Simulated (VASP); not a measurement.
A run of VASP 6.6.1 is set up as follows.

INCAR

```
SYSTEM = PtSe2
PREC = Accurate ; ENCUT = 400
EDIFF = 1E-6 ; ISMEAR = 0
SIGMA = 0.02 ; LREAL = .FALSE.
LASPH = .TRUE. ; NELM = 120
ALGO = Normal ; ISIF = 2
LWAVE = .FALSE. ; LCHARG = .FALSE.
LDIPOL = .TRUE. ; IDIPOL = 3
DIPOL = 0.5 0.5 0.500 ; GGA = PE
IVDW = 12 ; NBANDS = 18
GGA_COMPAT = .FALSE. ; NELMDL = -8
```

Contents of KPOINTS:

```
Automatic mesh
0
G
  9 9 1
  0 0 0
```

POSCAR

```
PtSe2
1.0
    3.5830000000      0.0000000000      0.0000000000
   -1.7915000000      3.1029690218      0.0000000000
    0.0000000000      0.0000000000     32.0000000000
Pt Se
1 2
Direct
    0.0000000000      0.0000000000      0.5000000000
    0.3333333333      0.6666666667      0.5440937500
    0.6666666667      0.3333333333      0.4559062500
```

Potentials or basis: VASP PAW PBE potentials, release 64 (Pt, Se).

The run is started by

```bash
$ cat potpaw_PBE.64/Pt/POTCAR potpaw_PBE.64/Se/POTCAR > POTCAR
$ mpirun -np 1 vasp_std > vasp.out
```

Question: Estimate the largest force.

Answer: 0.170 eV/Å.

Question: What does it give for the dispersion energy per atom?

Answer: -0.315 eV.

Question: What does it give for the band gap on the k mesh?

Answer: 1.06 eV (least direct gap 1.33 eV).

Forces on the atoms (eV/Å):
```
Pt   0.000  0.000  0.000
Se   0.000  0.000 -0.170
Se   0.000  0.000  0.170
```

Caveat: spin-orbit coupling is left out, which moves the levels of the heavy elements.

Run time: the PBE+D3(BJ) single point behind this (3 atoms in its input) needed 88 s on one MPI rank of Intel Xeon 8481C. The host was shared with other jobs.
